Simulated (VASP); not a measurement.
A run of VASP 6.6.1 is set up as follows.

Contents of INCAR:

```
SYSTEM = Sc3As
PREC     = Accurate       ! precision mode
ENCUT    = 520            ! plane-wave cutoff, eV
EDIFF    = 1E-6           ! SCF threshold, eV
ISMEAR   = 0              ! smearing method
SIGMA    = 0.1            ! smearing width, eV
LREAL    = .False.        ! projectors in reciprocal space
LASPH    = .True.         ! aspherical terms in the spheres
NELM     = 60             ! most SCF steps
ALGO     = Fast           ! electronic algorithm
ISIF     = 2              ! what is computed and relaxed
LWAVE    = .False.        ! write WAVECAR
LCHARG   = .False.        ! write CHGCAR
GGA      = PE             ! functional
NBANDS   = 27             ! bands
```

Contents of KPOINTS:

```
Automatic mesh
0
Gamma
  12 12 12
  0 0 0
```

Contents of POSCAR:

```
Sc3As
1.0
   -2.8672035062      2.8672035062      2.8672035062
    2.8672035062     -2.8672035062      2.8672035062
    2.8672035062      2.8672035062     -2.8672035062
Sc As
3 1
Direct
    0.0000000000      0.5000000000      0.5000000000
    0.5000000000      0.0000000000      0.5000000000
    0.5000000000      0.5000000000      0.0000000000
    0.0000000000      0.0000000000      0.0000000000
```

Potentials or basis: VASP PAW PBE potentials, release 64 (Sc_sv, As).

The run is started by

```sh
$ cat potpaw_PBE.64/Sc_sv/POTCAR potpaw_PBE.64/As/POTCAR > POTCAR
$ mpirun -np 1 vasp_std > vasp.out
```

Task: Predict the pressure.

Result: 0.1 GPa.

Task: Estimate the band gap on the k mesh.

Result: Zero (bands 19 and 20 overlap by 1.59 eV).

The PBE single point behind this (4 atoms in its input) needed 3.1 min of wall time on one MPI rank of Intel Xeon Platinum 8488C (Sapphire Rapids). The host was shared with other jobs, which can slow a run.
